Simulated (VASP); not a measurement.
Here is a VASP 6.6.1 calculation.

Contents of INCAR:

```
SYSTEM = Al
ALGO = Normal
EDIFF = 1E-6
ENCUT = 500
GGA = PE
GGA_COMPAT = .FALSE.
ISIF = 2
ISMEAR = 0
LASPH = .TRUE.
LCHARG = .TRUE.
LELF = .TRUE.
LREAL = .FALSE.
LVHAR = .TRUE.
LWAVE = .FALSE.
NBANDS = 14
NELM = 120
PREC = Accurate
SIGMA = 0.1
```

File KPOINTS:

```
k-points
0
G
  6 6 6
  0 0 0
```

Contents of POSCAR:

```
Al
1.0
   -2.6895215278      2.6969809425      3.8151694094
    2.6895215278     -2.6969809425      3.8151694094
    2.6895215278      2.6969809425     -3.8151694094
Al
4
Direct
    0.0000000000      0.0000000000      0.0000000000
    0.5000000000      0.0000000000      0.5000000000
    0.0000000000      0.0000000000      0.5000000000
    0.0000000000      0.5000000000      0.0000000000
```

Potentials or basis: VASP PAW PBE potentials, release 64 (Al).

The run is started by

```bash
$ cat potpaw_PBE.64/Al/POTCAR > POTCAR
$ mpirun -np 1 vasp_std > vasp.out
```

(1) Predict the band gap on the k mesh.

(2) What does it give for the pressure?

Results:

(1) zero (bands 6 and 7 overlap by 1.35 eV).

(2) 0.0 GPa.

Run time: the PBE single point behind this (4 atoms in its input) took 60 s of wall time on one MPI rank of Intel Xeon 8481C. The host was shared with other jobs.
